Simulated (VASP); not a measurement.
## Fe: single point with LDA

The system is Fe.

```
CELL_PARAMETERS angstrom
-1.34982 1.34982 1.34982
1.34982 -1.34982 1.34982
1.34982 1.34982 -1.34982
ATOMIC_POSITIONS crystal
Fe 0.00000 0.00000 0.00000
```

```
Program             : VASP 6.6.1
Task                : single point
Functional          : LDA
Potentials or basis : VASP PAW LDA potentials, release 64 (Fe)
Cutoff              : 600 eV
k mesh              : 16 × 16 × 16
Occupations         : gaussian, width 1 eV
Spin                : no spin polarisation
```

```yaml
Pressure: 8.9 GPa
Band_gap_on_the_k_mesh: zero (bands 4 and 5 overlap by 2.30 eV)
```

Levels at points of the mesh, in eV from the Fermi level:
```
           k point  band 2  band 3  band 4  band 5  band 6  band 7
(0.00, 0.00, 0.00)   -1.94   -1.94   -1.94   -0.02   -0.02   26.32
(0.50, 0.00, 0.00)   -3.38   -0.03    0.26    0.55    1.56    9.26
(0.50, 0.50, 0.50)   -5.12    1.21    1.21    1.21   11.05   11.05
```

Wall time 8.1 s on 1 thread of Intel Xeon 8481C, on a shared host, peak memory 0.13 GiB.

Caveat: the cell stands under pressure; so wide a smearing shifts energies and pressures; the run has no spin polarisation. Spin polarisation is off, so any magnetic state and its effect on volume and gap are missing.
